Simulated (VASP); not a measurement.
# NaHg2 (P1) in VASP: further runs

Runs on NaHg2. Level: LDA. Tasks: single point.

All numbers are computed with VASP 6.6.1; they aren't measurements. Logs are shortened: lines on timing, memory, paths and dates and some standing lists are left out, and cuts for length are marked.

**1. The cell of the first run**

The typed cell holds 3 atoms: a = 5.117 Å, b = 5.088 Å, c = 3.252 Å, α = 88.69°, β = 89.99°, γ = 120.64°.

**2. Single point, LDA**

INCAR reads:

```
SYSTEM = NaHg2
  PREC = Accurate
  ENCUT = 520
  EDIFF = 1E-7
  ISMEAR = -1
  SIGMA = 0.1
  LREAL = .False.
  LASPH = .True.
  NELM = 60
  ALGO = Normal
  ISIF = 2
  LWAVE = .False.
  LCHARG = .False.
  GGA = CA
  NBANDS = 22
```

KPOINTS reads:

```
regular mesh
0
Gamma
  5 5 6
  0 0 0
```

POSCAR reads:

```
NaHg2
1.0
    5.1169600000     -0.0200900000      0.0004200000
   -2.5758700000      4.3872100000      0.0582800000
    0.0002700000      0.0433800000      3.2513700000
Na Hg
1 2
Direct
    0.0033700000      0.9950500000      0.0701500000
    0.3371822451      0.6537647561      0.4546080875
    0.6251900000      0.3019400000      0.4845300000
```

Potentials or basis: VASP PAW LDA potentials, release 64 (Na_pv, Hg).

Command:

```bash
cat potpaw_LDA.64/Na_pv/POTCAR potpaw_LDA.64/Hg/POTCAR > POTCAR
mpirun -np 1 vasp_std > vasp.out
```

OUTCAR:

```text
SYSTEM = NaHg2
   PREC = Accurate
   ENCUT = 520
   EDIFF = 1E-7
   ISMEAR = -1
   LREAL = .False.
   LASPH = .True.
   NELM = 60
   ISIF = 2
   GGA = CA

 ion  position               nearest neighbor table
   1  0.003  0.995  0.070-   3 3.07   2 3.17   2 3.17   2 3.23   3 3.29   3 3.31
   2  0.337  0.654  0.455-   3 2.84   3 2.85   3 3.14   1 3.17   1 3.17   1 3.23
   3  0.625  0.302  0.485-   2 2.84   2 2.85   1 3.07   2 3.14   1 3.29   1 3.31

  LATTYP: Found a triclinic cell.
 ALAT       =     5.0529517287
 B/A-ratio  =     1.0126753094
 C/A-ratio  =     0.6435168120
 COS(alpha) =     0.0001127279
 COS(beta)  =     0.0231878330
 COS(gamma) =     0.4994960339

  Lattice vectors:

 A1 = (  -2.5410900000,  -4.3671200000,  -0.0587000000)
 A2 = (  -5.1169600000,   0.0200900000,  -0.0004200000)
 A3 = (  -0.0002700000,  -0.0433800000,  -3.2513700000)

Analysis of symmetry for initial positions (statically):
=====================================================================
 Subroutine PRICEL returns:
 Original cell was already a primitive cell.

 Routine SETGRP: Setting up the symmetry group for a
 triclinic supercell.

 Subroutine GETGRP returns: Found  1 space group operations
 (whereof  1 operations were pure point group operations)
 out of a pool of  2 trial point group operations.

The static configuration has the point symmetry C_1 .

Analysis of symmetry for dynamics (positions and initial velocities):
=====================================================================
 Subroutine PRICEL returns:
 Original cell was already a primitive cell.

 Routine SETGRP: Setting up the symmetry group for a
 triclinic supercell.

 Subroutine GETGRP returns: Found  1 space group operations
 (whereof  1 operations were pure point group operations)
 out of a pool of  2 trial point group operations.

The dynamic configuration has the point symmetry C_1 .

 Subroutine INISYM returns: Found  1 space group operations
 (whereof  1 operations are pure point group operations),
 and found     1 'primitive' translations

----------------------------------------------------------------------------------------

                                     Primitive cell

  volume of cell :      72.8093

  direct lattice vectors                    reciprocal lattice vectors
     5.116960000 -0.020090000  0.000420000     0.195880282  0.115028123 -0.001550979
    -2.575870000  4.387210000  0.058280000     0.000897388  0.228502679 -0.003048773
     0.000270000  0.043380000  3.251370000    -0.000041389 -0.004110713  0.307617507

  length of vectors
     5.116999455  5.087839856  3.251659388     0.227162848  0.228524779  0.307644974

  position of ions in fractional coordinates (direct lattice)
     0.003370000  0.995050000  0.070150000
     0.337182245  0.653764756  0.454608087
     0.625190000  0.301940000  0.484530000

  ion indices of the primitive-cell ions
   primitive index   ion index
                 1           1
                 2           2
                 3           3

----------------------------------------------------------------------------------------

 KPOINTS: regular mesh

Automatic generation of k-mesh.
 Grid dimensions read from file:
 generate k-points for:    5    5    6

 Generating k-lattice:

  Cartesian coordinates                     Fractional coordinates (reciprocal lattice)
     0.039176056  0.023005625 -0.000310196     0.200000000 -0.000000000 -0.000000000
     0.000179478  0.045700536 -0.000609755    -0.000000000  0.200000000  0.000000000
    -0.000006898 -0.000685119  0.051269585     0.000000000 -0.000000000  0.166666667

  Length of vectors
     0.045432570  0.045704956  0.051274162

  Shift w.r.t. Gamma in fractional coordinates (k-lattice)
     0.000000000  0.000000000  0.000000000

 Subroutine IBZKPT returns following result:
 ===========================================

 Found     76 irreducible k-points:

 Following reciprocal coordinates:
            Coordinates               Weight
  0.000000  0.000000  0.000000      1.000000
  0.200000  0.000000  0.000000      2.000000
  0.400000  0.000000  0.000000      2.000000
 -0.000000  0.200000  0.000000      2.000000
  0.200000  0.200000 -0.000000      2.000000
  0.400000  0.200000  0.000000      2.000000
[... 16 lines left out ...]
 -0.200000  0.200000  0.166667      2.000000
 -0.000000  0.400000  0.166667      2.000000
 [... further k-points ...]
   k-points           NKPTS =     76   k-points in BZ     NKDIM =     76   number of bands    NBANDS=     22
   number of dos      NEDOS =    301   number of ions     NIONS =      3
   total plane-waves  NPLWV =  38400
   dimension x,y,z NGX =    40 NGY =   40 NGZ =   24
   dimension x,y,z NGXF=    80 NGYF=   80 NGZF=   48
   ions per type =               1   2
   NGX,Y,Z   is equivalent  to a cutoff of  13.00, 13.07, 12.27 a.u.
   NGXF,Y,Z  is equivalent  to a cutoff of  25.99, 26.14, 24.54 a.u.
 SYSTEM =  NaHg2
   PREC   = accura    normal or accurate (medium, high low for compatibility)
   ISTART =      0    job   : 0-new  1-cont  2-samecut
   ICHARG =      2    charge: 1-file 2-atom 10-const
   ISPIN  =      1    spin polarized calculation?
   LNONCOLLINEAR =      F non collinear calculations
   LSORBIT =      F    spin-orbit coupling
   LASPH  =      T    aspherical Exc in radial PAW
   ENCUT  =  520.0 eV  38.22 Ry    6.18 a.u.   9.51  9.46  6.05*2*pi/ulx,y,z
   NELM   =     60;   NELMIN=  2; NELMDL= -5     # of ELM steps
   EDIFF  = 0.1E-06   stopping-criterion for ELM
   LREAL  =      F    real-space projection
   EDIFFG = 0.1E-05   stopping-criterion for IOM
   NSW    =      0    number of steps for IOM
   IBRION =     -1    ionic relax: 0-MD 1-quasi-New 2-CG
   NFREE  =      0    steps in history (QN), initial steepest desc. (CG)
   ISIF   =      2    stress and relaxation
   ISYM   =      2    0-nonsym 1-usesym 2-fastsym
   POTIM  = 0.5000    time-step for ionic-motion
   TEBEG  =    0.0;   TEEND  =   0.0 temperature during run
   PSTRESS=    0.0 pullay stress
   NELECT =      31.0000    total number of electrons
   NUPDOWN=      -1.0000    fix difference up-down
   EMIN   =  10.00;   EMAX   =-10.00  energy-range for DOS
   EFERMI =   0.00;   METHOD = LEGACY
   ISMEAR =    -1;   SIGMA  =   0.10  broadening in eV -4-tet -1-fermi 0-gaus
   EFERMI_NEDOS =   21; number of points for ismear=-14 and -15
   IALGO  =     38    algorithm
   IMIX   =      4    mixing-type and parameters
     AMIX     =   0.40;   BMIX     =  1.00
     AMIX_MAG =   1.60;   BMIX_MAG =  1.00
  volume/ion in A,a.u.               =      24.27       163.78
  Fermi-wavevector in a.u.,A,eV,Ry     =   1.231591  2.327369 20.637526  1.516815
  Thomas-Fermi vector in A             =   2.366394
   LORBIT       =      0    0 simple, 1 ext, 2 COOP (PROOUT), +10 PAW based schemes
   GGA     = CA    functional components
   LHFCALC =     F    Hartree Fock is set to
   AEXX    =    0.0000 exact exchange contribution
   IVDW    =     0    specifies the selected vdW correction
   LEPSILON=     F    determine dielectric tensor
   LRPA    =     F    only Hartree local field effects (RPA)
 non-spin polarized calculation
  energy-cutoff  :      520.00
  volume of cell :       72.81
 maximum number of plane-waves:      1979
 NGX is ok and might be reduce to    40
   NGX = 19   NGY = 19   NGZ = 13

 number of electron      31.0000005 magnetization

 Free energy of the ion-electron system (eV)
  ---------------------------------------------------
  ext. energy  EPLUGINS =         0.00000000
  ---------------------------------------------------
  free energy    TOTEN  =        -4.16178018 eV

  energy without entropy =       -4.13610284  energy(sigma->0) =       -4.14894151

 E-fermi :   2.1277     XC(G=0): -10.0039

 val. band max:        2.0940698708   @ k =  -0.0000   0.4000   0.1667
 cond. band min:       2.1818281535   @ k =  -0.4000   0.4000   0.1667
 fundamental gap:      0.0877582827
 Fermi energy:         2.1276861250

 k-point     1 :       0.0000    0.0000    0.0000
  band No.  band energies     occupation
      1     -22.3787      2.00000
      2     -22.3715      2.00000
      3     -22.3671      2.00000
      4      -6.2283      2.00000
      5      -5.7537      2.00000
      6      -5.2927      2.00000
[... 14 lines left out ...]
     21       9.5511      0.00000
     22      12.8569      0.00000

 k-point     2 :       0.2000    0.0000    0.0000
  band No.  band energies     occupation
      1     -22.3793      2.00000
      2     -22.3715      2.00000
      3     -22.3672      2.00000
      4      -6.0688      2.00000
      5      -5.7013      2.00000
      6      -5.4220      2.00000
[... 14 lines left out ...]
     21       9.9241      0.00000
     22      12.8622      0.00000

 k-point     3 :       0.4000    0.0000    0.0000
  band No.  band energies     occupation
      1     -22.3802      2.00000
      2     -22.3715      2.00000
      3     -22.3672      2.00000
      4      -5.8832      2.00000
      5      -5.5985      2.00000
      6      -5.5587      2.00000
[... 14 lines left out ...]
     21      11.0830      0.00000
     22      12.6460      0.00000

 k-point     4 :      -0.0000    0.2000    0.0000
  band No.  band energies     occupation
      1     -22.3790      2.00000
      2     -22.3715      2.00000
      3     -22.3675      2.00000
      4      -6.0644      2.00000
      5      -5.6870      2.00000
      6      -5.5756      2.00000
[... 14 lines left out ...]
     21       9.9652      0.00000
     22      12.8692      0.00000

 k-point     5 :       0.2000    0.2000   -0.0000
  band No.  band energies     occupation
      1     -22.3798      2.00000
      2     -22.3715      2.00000
      3     -22.3675      2.00000
      4      -5.9305      2.00000
      5      -5.7430      2.00000
      6      -5.5946      2.00000
[... 417 lines left out ...]
 k-point    22 :      -0.4000    0.2000    0.1667
  band No.  band energies     occupation
      1     -22.3910      2.00000
      2     -22.3770      2.00000
      3     -22.3653      2.00000
      4      -5.8992      2.00000
      5      -5.7328      2.00000
      6      -5.3586      2.00000
[... 14 lines left out ...]
     21      10.3053      0.00000
     22      10.5899      0.00000

 k-point    23 :      -0.2000    0.2000    0.1667
  band No.  band energies     occupation
      1     -22.3911      2.00000
      2     -22.3763      2.00000
      3     -22.3652      2.00000
      4      -6.0014      2.00000
      5      -5.5703      2.00000
      6      -5.3732      2.00000
[... 14 lines left out ...]
     21       8.7000      0.00000
     22      11.4730      0.00000

 k-point    24 :      -0.0000    0.4000    0.1667
  band No.  band energies     occupation
      1     -22.3910      2.00000
      2     -22.3768      2.00000
      3     -22.3656      2.00000
      4      -5.9420      2.00000
      5      -5.8063      2.00000
      6      -5.3784      2.00000
[... 14 lines left out ...]
     21       9.5687      0.00000
     22      11.6768      0.00000

 [... further k-points ...]
[... 5 lines left out ...]
  --------------------------------------------------------------------------------------
  -------------------------------------------------------------------------------------
  Total       -1.0117018     -0.6172535     -1.5473845     -0.2865852     -0.0372001      0.0789337
  in kB      -22.2626052    -13.5827283    -34.0503609     -6.3063382     -0.8185915      1.7369452
  external PRESSURE =     -23.2985648 kB  Pullay stress =       0.0000000 kB

 VOLUME and BASIS-vectors are now :
 -----------------------------------------------------------------------------
  energy-cutoff  :      520.00
  volume of cell :       72.81
      direct lattice vectors                 reciprocal lattice vectors
     5.116960000 -0.020090000  0.000420000     0.195880282  0.115028123 -0.001550979
    -2.575870000  4.387210000  0.058280000     0.000897388  0.228502679 -0.003048773
     0.000270000  0.043380000  3.251370000    -0.000041389 -0.004110713  0.307617507

 POSITION                                       TOTAL-FORCE (eV/Angst)
 -----------------------------------------------------------------------------------
     -2.54586      4.36847      0.28608        -0.105187     -0.077635     -0.213022
      0.04146      2.88115      1.51634        -0.401791     -0.155732      0.131469
      2.42144      1.33313      1.59325         0.506979      0.233367      0.081553
 -----------------------------------------------------------------------------------
    total drift:                                0.000033     -0.000047      0.000124

  FREE ENERGIE OF THE ION-ELECTRON SYSTEM (eV)
  ---------------------------------------------------
  free  energy   TOTEN  =        -4.1617801844 eV

  energy  without entropy=       -4.1361028418  energy(sigma->0) =       -4.14894151
```

Wall time 29 s (1 thread of Intel Xeon 6975P-C (Granite Rapids), shared host); peak memory 0.23 GiB.

What came out:

| Item | Value |
| --- | --- |
| Free energy | -4.1618 eV |
| Pressure | -2.3 GPa |
| Largest force | 0.564 eV/Å |

Forces on the atoms (eV/Å):
```
Na  -0.105 -0.078 -0.213
Hg  -0.402 -0.156  0.131
Hg   0.507  0.233  0.082
```

Caveat: spin-orbit coupling is left out, which moves the levels of the heavy elements.

**3. Single point, LDA**

INCAR reads:

```
SYSTEM = NaHg2
ALGO = Normal ; EDIFF = 1E-6
ENCUT = 520 ; ISIF = 2
ISMEAR = -1 ; LASPH = .TRUE.
LCHARG = .FALSE. ; LREAL = .FALSE.
LWAVE = .FALSE. ; NBANDS = 22
NELM = 80 ; PREC = Accurate
SIGMA = 0.1
```

KPOINTS reads:

```
k-points
0
G
  5 5 6
  0 0 0
```

Changes to POSCAR since step 2:

```diff
@@ -9,3 +9,3 @@
     0.0033700000      0.9950500000      0.0701500000
-    0.3371822451      0.6537647561      0.4546080875
+    0.3371589804      0.6537190245      0.4592223501
     0.6251900000      0.3019400000      0.4845300000
```

Potentials or basis: VASP PAW LDA potentials, release 64 (Na_pv, Hg).

Command:

```bash
cat potpaw_LDA.64/Na_pv/POTCAR potpaw_LDA.64/Hg/POTCAR > POTCAR
mpirun -np 1 vasp_std > vasp.out
```

Run time: 27 s. Hardware: 1 thread of Intel Xeon 6975P-C (Granite Rapids), shared host; peak memory 0.23 GiB.

Results (log left out):

| Quantity | Value |
| --- | --- |
| Free energy | -4.1637 eV |
| Pressure | -2.4 GPa |
| Largest force | 0.565 eV/Å |

Forces in eV/Å, atoms in the order of the input:
```
Na  -0.105 -0.078 -0.209
Hg  -0.402 -0.156  0.125
Hg   0.507  0.234  0.084
```

Stress tensor (GPa, compression positive):
```
-2.28 -0.63  0.17
-0.63 -1.40 -0.09
 0.17 -0.09 -3.44
```

Levels at points of the mesh, in eV from the Fermi level:
| k point | band 12 | band 13 | band 14 | band 15 | band 16 | band 17 | band 18 | band 19 | band 20 | band 21 |
| --- | --- | --- | --- | --- | --- | --- | --- | --- | --- | --- |
| (0.00, 0.00, 0.00) | -6.86 | -6.53 | -6.33 | -0.31 | 0.82 | 1.45 | 3.17 | 3.76 | 3.97 | 7.41 |
| (0.00, 0.00, 0.50) | -6.70 | -5.93 | -4.01 | -2.20 | 2.57 | 3.45 | 3.94 | 4.25 | 5.77 | 6.03 |

Caveat: spin-orbit coupling is left out, which moves the levels of the heavy elements.
